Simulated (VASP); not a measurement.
# Os (Im-3m) in VASP: relaxation of cell and atoms with PBE

Aim: the relaxation of cell and atoms of Os with PBE.

Everything below comes from runs of VASP 6.6.1. Logs are shortened: lines on timing, memory, paths and dates and some standing lists are left out, and cuts for length are marked.

### Step 1. The cell of the first run

The structure is cubic, space group Im-3m (No. 229). The conventional cell has a = 3.037 Å, b = 3.037 Å, c = 3.037 Å, α = 90.00°, β = 90.00°, γ = 90.00°. Os (site symmetry m-3m) has 14 Os at 2.63 to 3.04 Å within 3.5 Å.

This isn't the form of Os at room conditions, which is hcp.

### Step 2. Relaxation of cell and atoms, PBE

Input file INCAR:

```
SYSTEM = Os
PREC = Accurate
ENCUT = 600
EDIFF = 1E-7
ISMEAR = 0
SIGMA = 0.1
LREAL = .FALSE.
LASPH = .TRUE.
NELM = 120
ALGO = Normal
ISIF = 3
LWAVE = .FALSE.
LCHARG = .FALSE.
GGA = PE
IBRION = 2
NSW = 100
EDIFFG = -0.05
GGA_COMPAT = .FALSE.
NELMIN = 4
```

Input file KPOINTS:

```
regular mesh
0
G
  10 10 10
  0 0 0
```

Input file POSCAR:

```
Os
1.0
   -1.5182944859      1.5182944859      1.5182944859
    1.5182944859     -1.5182944859      1.5182944859
    1.5182944859      1.5182944859     -1.5182944859
Os
1
Direct
    0.0000000000      0.0000000000      0.0000000000
```

Potentials or basis: VASP PAW PBE potentials, release 64 (Os).

Command:

```sh
> cat potpaw_PBE.64/Os/POTCAR > POTCAR
> mpirun -np 1 vasp_std > vasp.out
```

OUTCAR:

```text
SYSTEM = Os
   PREC = Accurate
   ENCUT = 600
   EDIFF = 1E-7
   ISMEAR = 0
   LREAL = .FALSE.
   LASPH = .TRUE.
   NELM = 120
   ISIF = 3
   GGA = PE
   IBRION = 2
   NSW = 100
   EDIFFG = -0.05
   NELMIN = 4

 ion  position               nearest neighbor table
   1  0.000  0.000  0.000-

  LATTYP: Found a body centered cubic cell.
 ALAT       =     3.0365889718

  Lattice vectors:

 A1 = (  -1.5182944859,   1.5182944859,   1.5182944859)
 A2 = (   1.5182944859,  -1.5182944859,   1.5182944859)
 A3 = (   1.5182944859,   1.5182944859,  -1.5182944859)

Analysis of symmetry for initial positions (statically):
=====================================================================
 Subroutine PRICEL returns:
 Original cell was already a primitive cell.

 Routine SETGRP: Setting up the symmetry group for a
 body centered cubic supercell.

 Subroutine GETGRP returns: Found 48 space group operations
 (whereof 48 operations were pure point group operations)
 out of a pool of 48 trial point group operations.

The static configuration has the point symmetry O_h .

Analysis of symmetry for dynamics (positions and initial velocities):
=====================================================================
 Subroutine PRICEL returns:
 Original cell was already a primitive cell.

 Routine SETGRP: Setting up the symmetry group for a
 body centered cubic supercell.

 Subroutine GETGRP returns: Found 48 space group operations
 (whereof 48 operations were pure point group operations)
 out of a pool of 48 trial point group operations.

The dynamic configuration has the point symmetry O_h .

 Subroutine INISYM returns: Found 48 space group operations
 (whereof 48 operations are pure point group operations),
 and found     1 'primitive' translations

----------------------------------------------------------------------------------------

                                     Primitive cell

  volume of cell :      14.0000

  direct lattice vectors                    reciprocal lattice vectors
    -1.518294486  1.518294486  1.518294486     0.000000000  0.329316878  0.329316878
     1.518294486 -1.518294486  1.518294486     0.329316878  0.000000000  0.329316878
     1.518294486  1.518294486 -1.518294486     0.329316878  0.329316878  0.000000000

  length of vectors
     2.629763190  2.629763190  2.629763190     0.465724395  0.465724395  0.465724395

  position of ions in fractional coordinates (direct lattice)
     0.000000000  0.000000000  0.000000000

  ion indices of the primitive-cell ions
   primitive index   ion index
                 1           1

----------------------------------------------------------------------------------------

 KPOINTS: regular mesh

Automatic generation of k-mesh.
 Grid dimensions read from file:
 generate k-points for:   10   10   10

 Generating k-lattice:

  Cartesian coordinates                     Fractional coordinates (reciprocal lattice)
     0.000000000  0.032931688  0.032931688     0.100000000  0.000000000  0.000000000
     0.032931688  0.000000000  0.032931688     0.000000000  0.100000000  0.000000000
     0.032931688  0.032931688  0.000000000     0.000000000  0.000000000  0.100000000

  Length of vectors
     0.046572440  0.046572440  0.046572440

  Shift w.r.t. Gamma in fractional coordinates (k-lattice)
     0.000000000  0.000000000  0.000000000

 Subroutine IBZKPT returns following result:
 ===========================================

 Found     47 irreducible k-points:

 Following reciprocal coordinates:
            Coordinates               Weight
  0.000000  0.000000  0.000000      1.000000
  0.100000  0.000000  0.000000     12.000000
  0.200000  0.000000  0.000000     12.000000
  0.300000  0.000000  0.000000     12.000000
  0.400000  0.000000  0.000000     12.000000
  0.500000  0.000000  0.000000      6.000000
[... 16 lines left out ...]
  0.300000  0.300000  0.100000      8.000000
 -0.300000  0.300000  0.100000     24.000000
 [... further k-points ...]
   k-points           NKPTS =     47   k-points in BZ     NKDIM =     47   number of bands    NBANDS=      8
   number of dos      NEDOS =    301   number of ions     NIONS =      1
   total plane-waves  NPLWV =  13824
   dimension x,y,z NGX =    24 NGY =   24 NGZ =   24
   dimension x,y,z NGXF=    48 NGYF=   48 NGZF=   48
   ions per type =               1
   NGX,Y,Z   is equivalent  to a cutoff of  15.17, 15.17, 15.17 a.u.
   NGXF,Y,Z  is equivalent  to a cutoff of  30.34, 30.34, 30.34 a.u.
 SYSTEM =  Os
   PREC   = accura    normal or accurate (medium, high low for compatibility)
   ISTART =      0    job   : 0-new  1-cont  2-samecut
   ICHARG =      2    charge: 1-file 2-atom 10-const
   ISPIN  =      1    spin polarized calculation?
   LNONCOLLINEAR =      F non collinear calculations
   LSORBIT =      F    spin-orbit coupling
   LASPH  =      T    aspherical Exc in radial PAW
   ENCUT  =  600.0 eV  44.10 Ry    6.64 a.u.   5.25  5.25  5.25*2*pi/ulx,y,z
   NELM   =    120;   NELMIN=  4; NELMDL= -5     # of ELM steps
   EDIFF  = 0.1E-06   stopping-criterion for ELM
   LREAL  =      F    real-space projection
   EDIFFG = -.5E-01   stopping-criterion for IOM
   NSW    =    100    number of steps for IOM
   IBRION =      2    ionic relax: 0-MD 1-quasi-New 2-CG
   NFREE  =      1    steps in history (QN), initial steepest desc. (CG)
   ISIF   =      3    stress and relaxation
   ISYM   =      2    0-nonsym 1-usesym 2-fastsym
   POTIM  = 0.5000    time-step for ionic-motion
   TEBEG  =    0.0;   TEEND  =   0.0 temperature during run
   PSTRESS=    0.0 pullay stress
   NELECT =       8.0000    total number of electrons
   NUPDOWN=      -1.0000    fix difference up-down
   EMIN   =  10.00;   EMAX   =-10.00  energy-range for DOS
   EFERMI =   0.00;   METHOD = LEGACY
   ISMEAR =     0;   SIGMA  =   0.10  broadening in eV -4-tet -1-fermi 0-gaus
   EFERMI_NEDOS =   21; number of points for ismear=-14 and -15
   IALGO  =     38    algorithm
   IMIX   =      4    mixing-type and parameters
     AMIX     =   0.40;   BMIX     =  1.00
     AMIX_MAG =   1.60;   BMIX_MAG =  1.00
  volume/ion in A,a.u.               =      14.00        94.48
  Fermi-wavevector in a.u.,A,eV,Ry     =   1.358508  2.567208 25.110144  1.845544
  Thomas-Fermi vector in A             =   2.485335
   LORBIT       =      0    0 simple, 1 ext, 2 COOP (PROOUT), +10 PAW based schemes
   GGA     = PE    functional components
   LHFCALC =     F    Hartree Fock is set to
   AEXX    =    0.0000 exact exchange contribution
   IVDW    =     0    specifies the selected vdW correction
   LEPSILON=     F    determine dielectric tensor
   LRPA    =     F    only Hartree local field effects (RPA)
 conjugate gradient relaxation of ions
 non-spin polarized calculation
 Gauss-broadening in eV      SIGMA  =   0.10
  energy-cutoff  :      600.00
  volume of cell :       14.00
 maximum number of plane-waves:       478
 NGX is ok and might be reduce to    24

--------------------------------------- Ionic step        1  -------------------------------------------

 number of electron       8.0000000 magnetization

 Free energy of the ion-electron system (eV)
  ---------------------------------------------------
  ext. energy  EPLUGINS =         0.00000000
  ---------------------------------------------------
  free energy    TOTEN  =       -10.31668548 eV

  energy without entropy =      -10.31084858  energy(sigma->0) =      -10.31376703

------------------------ aborting loop because EDIFF is reached ----------------------------------------

  FORCE on cell =-STRESS in cart. coord.  units (eV):
  Direction    XX          YY          ZZ          XY          YZ          ZX
  --------------------------------------------------------------------------------------
  -------------------------------------------------------------------------------------
  Total        1.9433039      1.9433039      1.9433039     -0.0000000     -0.0000000     -0.0000000
  in kB      222.3941027    222.3941027    222.3941027     -0.0000000     -0.0000000     -0.0000000
  external PRESSURE =     222.3941027 kB  Pullay stress =       0.0000000 kB
[... 90 lines left out ...]
  energy  without entropy=      -10.3608800256  energy(sigma->0) =      -10.36409068

--------------------------------------- Ionic step        4  -------------------------------------------

 number of electron       8.0000001 magnetization

 Free energy of the ion-electron system (eV)
  ---------------------------------------------------
  ext. energy  EPLUGINS =         0.00000000
  ---------------------------------------------------
  free energy    TOTEN  =       -10.36781576 eV

  energy without entropy =      -10.36144767  energy(sigma->0) =      -10.36463172

 E-fermi :   8.9054     XC(G=0): -13.7265

 val. band max:        8.8720488390   @ k =   0.1000   0.0000   0.0000
 cond. band min:       8.9249041034   @ k =  -0.3000   0.3000   0.3000
 fundamental gap:      0.0528552644
 Fermi energy:         8.9054010651

 k-point     1 :       0.0000    0.0000    0.0000
  band No.  band energies     occupation
      1      -1.7902      2.00000
      2       5.6739      2.00000
      3       5.6739      2.00000
      4       5.6739      2.00000
      5       8.8553      1.52111
      6       8.8553      1.52109
      7      25.1283      0.00000
      8      25.1283      0.00000
[... 243 lines left out ...]
 k-point    24 :      -0.3000    0.3000    0.1000
  band No.  band energies     occupation
      1       1.5215      2.00000
      2       4.7039      2.00000
      3       5.3413      2.00000
      4       7.6941      2.00000
      5       9.0376      0.06146
      6       9.6798      0.00000
      7      22.6372      0.00000
      8      24.9967      0.00000

 [... further k-points ...]

------------------------ aborting loop because EDIFF is reached ----------------------------------------

  FORCE on cell =-STRESS in cart. coord.  units (eV):
  Direction    XX          YY          ZZ          XY          YZ          ZX
  --------------------------------------------------------------------------------------
  -------------------------------------------------------------------------------------
  Total       -0.0152834     -0.0152834     -0.0152834      0.0000000      0.0000000      0.0000000
  in kB       -1.6561639     -1.6561639     -1.6561639      0.0000000      0.0000000      0.0000000
  external PRESSURE =      -1.6561639 kB  Pullay stress =       0.0000000 kB
[... 16 lines left out ...]
  FREE ENERGIE OF THE ION-ELECTRON SYSTEM (eV)
  ---------------------------------------------------
  free  energy   TOTEN  =       -10.3678157587 eV

  energy  without entropy=      -10.3614476730  energy(sigma->0) =      -10.36463172

 reached required accuracy - stopping structural energy minimisation
```

Run time: 36 s. Hardware: 1 thread of Intel Xeon 8481C, shared host; peak memory 0.14 GiB.

What came out:

```
Free energy                           : -10.3678 eV
Relaxed volume                        : 14.79 Å³/atom
Relaxed cell                          : a = 2.678 Å, b = 2.678 Å, c = 2.678 Å, α = 109.47°, β = 109.47°, γ = 109.47°
Space group after relaxing (to 0.1 Å) : Im-3m (No. 229)
Pressure after relaxing               : -0.2 GPa
Band gap on the k mesh                : zero (bands 4 and 5 overlap by 3.99 eV)
```

Final structure:
```
CELL_PARAMETERS angstrom
-1.54617 1.54617 1.54617
1.54617 -1.54617 1.54617
1.54617 1.54617 -1.54617
ATOMIC_POSITIONS crystal
Os 0.00000 0.00000 0.00000
```

Caveat: spin-orbit coupling is left out, which moves the levels of the heavy elements.

The gap in the log of VASP goes by the Fermi energy; the results here count the filled bands.